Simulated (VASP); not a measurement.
ZrZnN:

```
Zr Zn N
1.0
     3.38537    0.00000    0.00000
    -1.69268    2.93181    0.00000
     0.00000    0.00000    4.39065
Zr Zn N
1 1 1
Cartesian
  0.0000 1.9545 2.1953
  0.0000 1.9545 0.0000
  0.0000 0.0000 2.1953
```

The cell was generated, and may not be a known phase.

| Quantity | Value |
| --- | --- |
| Program | VASP 6.6.1 |
| Task | relaxation of cell and atoms |
| Functional | PBE |
| Potentials or basis | VASP PAW PBE potentials, release 64 (Zr_sv, Zn, N) |
| Cutoff | 600 eV |
| k mesh | 6 × 6 × 4 |
| Occupations | gaussian, width 0.1 eV |
| Spin | no spin polarisation |

At the start: pressure 58.4 GPa; volume 14.53 Å³/atom.

Question: Where does the relaxation end?

Answer: Over 11 steps the energy falls by 1189.4 meV/atom and the volume is 21.43 Å³/atom (+47.5 %); space group P-6m2 (No. 187, to 0.1 Å) before and after.

The path:
| step | energy change (eV) | largest force (eV/Å) | pressure (GPa) | volume (Å³) |
| --- | --- | --- | --- | --- |
| 1 | 0.0000 | 0.0000 | 58.39 | 43.58 |
| 2 | -2.4887 | 0.0000 | -14.33 | 84.37 |
| 3 | -3.4800 | 0.0000 | -2.21 | 63.63 |
| 4 | -3.4787 | 0.0000 | -3.16 | 64.42 |
| 5 | -3.5468 | 0.0000 | 3.10 | 61.76 |
| 6 | -3.5572 | 0.0000 | 1.14 | 62.47 |
| 7 | -3.5645 | 0.0000 | 0.27 | 63.43 |
| 8 | -3.5664 | 0.0000 | -0.82 | 64.71 |
| 9 | -3.5668 | 0.0000 | -0.48 | 64.30 |
| 10 | -3.5677 | 0.0000 | 0.18 | 64.27 |
| 11 | -3.5681 | 0.0000 | -0.03 | 64.28 |

Final structure:
```yaml
crystal:
  lattice:
    - [3.56591, 0.00000, 0.00000]
    - [-1.78296, 3.08817, 0.00000]
    - [0.00000, 0.00000, 5.83738]
  atoms:
    - { symbol: Zr, position: [0.33333, 0.66667, 0.50000] }
    - { symbol: Zn, position: [0.33333, 0.66667, 0.00000] }
    - { symbol: N, position: [0.00000, 0.00000, 0.50000] }
```

Caveat: the volume moved by over 15 % at a fixed basis, so the end points are rough.

Time and hardware: the PBE cell relaxation behind this (3 atoms in its input) needed 5.2 min of wall time on one MPI rank of AMD EPYC 7R13. Launch command: `mpirun -np 1 vasp_std > vasp.out`. The host was shared with other jobs.
